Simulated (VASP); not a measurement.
The system is Ti3Te2Se.

```
Ti Te Se
1.0
     2.59665   -4.93305    0.00000
     2.59665    4.93305    0.00000
     0.00000    0.00000    5.44740
Ti Te Se
3 2 1
Direct
  0.20694 0.20694 0.50000
  0.79306 0.79306 0.50000
  0.50000 0.50000 0.00000
  0.00000 0.50000 0.50000
  0.50000 0.00000 0.50000
  0.00000 0.00000 0.00000
```

The cell was generated, and may not be a known phase.

| Quantity | Value |
| --- | --- |
| Program | VASP 6.6.1 |
| Task | relaxation of cell and atoms |
| Functional | PBE |
| Potentials or basis | VASP PAW PBE potentials, release 64 (Ti_sv, Te, Se) |
| Cutoff | 500 eV |
| k mesh | 3 × 3 × 2 |
| Occupations | gaussian, width 0.15 eV |
| Spin | collinear spin |
| Starting moments | [1.0, 1.0, 1.0, 0.0, 0.0, 0.0] μB |

At the start: pressure 15.0 GPa; volume 23.26 Å³/atom.

Task: Where does the relaxation end?

Result: Over 16 steps the energy falls by 534.6 meV/atom and the volume is 24.32 Å³/atom (+4.6 %); space group Cmmm (No. 65, to 0.1 Å) before and after; moment 0.00 μB per cell.

The path:
```
step  energy change (eV)  largest force (eV/Å)  pressure (GPa)  volume (Å³)
   1              0.0000                0.6656           15.01       139.56
   2             -1.6146                0.3325           -8.42       185.38
   3             -2.1004                0.6471           -3.93       165.97
   4             -2.1038                0.6271           -4.36       167.18
   5             -2.8235                0.6305           -2.57       155.55
   6             -2.9585                0.7474           -1.49       151.06
   7             -2.9227                1.1643            2.45       141.95
   8             -3.0097                0.8520           -0.14       147.46
   9             -3.1234                0.5604            0.25       145.67
  10             -3.1668                0.0294            1.61       143.01
  11             -3.1699                0.1021            1.28       143.57
  12             -3.1905                0.1667           -0.87       147.97
  13             -3.1932                0.0983           -0.35       146.84
  14             -3.2012                0.1033           -0.17       146.36
  15             -3.2049                0.1107            0.07       145.78
  16             -3.2078                0.0637            0.09       145.91
```

Final structure:
```yaml
crystal:
  lattice:
    - [3.11659, -5.35889, 0.00000]
    - [3.11659, 5.35889, 0.00000]
    - [0.00000, 0.00000, 4.36805]
  atoms:
    - { symbol: Ti, position: [0.23899, 0.23899, 0.50000] }
    - { symbol: Ti, position: [0.76101, 0.76101, 0.50000] }
    - { symbol: Ti, position: [0.50000, 0.50000, 0.00000] }
    - { symbol: Te, position: [0.00000, 0.50000, 0.50000] }
    - { symbol: Te, position: [0.50000, 0.00000, 0.50000] }
    - { symbol: Se, position: [0.00000, 0.00000, 0.00000] }
```

Caveat: the k points lie up to 0.72 Å⁻¹ apart in the final cell; a cell axis changed by over 15 % at a fixed basis, so the end point is rough; the relaxation stopped at a loose force limit of 0.08 eV/Å, so its end isn't a converged minimum.

Run time: the PBE cell relaxation behind this (6 atoms in its input) took 51 min on one MPI rank of virtual AMD Turin. Launch command: `mpirun -np 1 vasp_std > vasp.out`. The host was shared, so the time is rough.
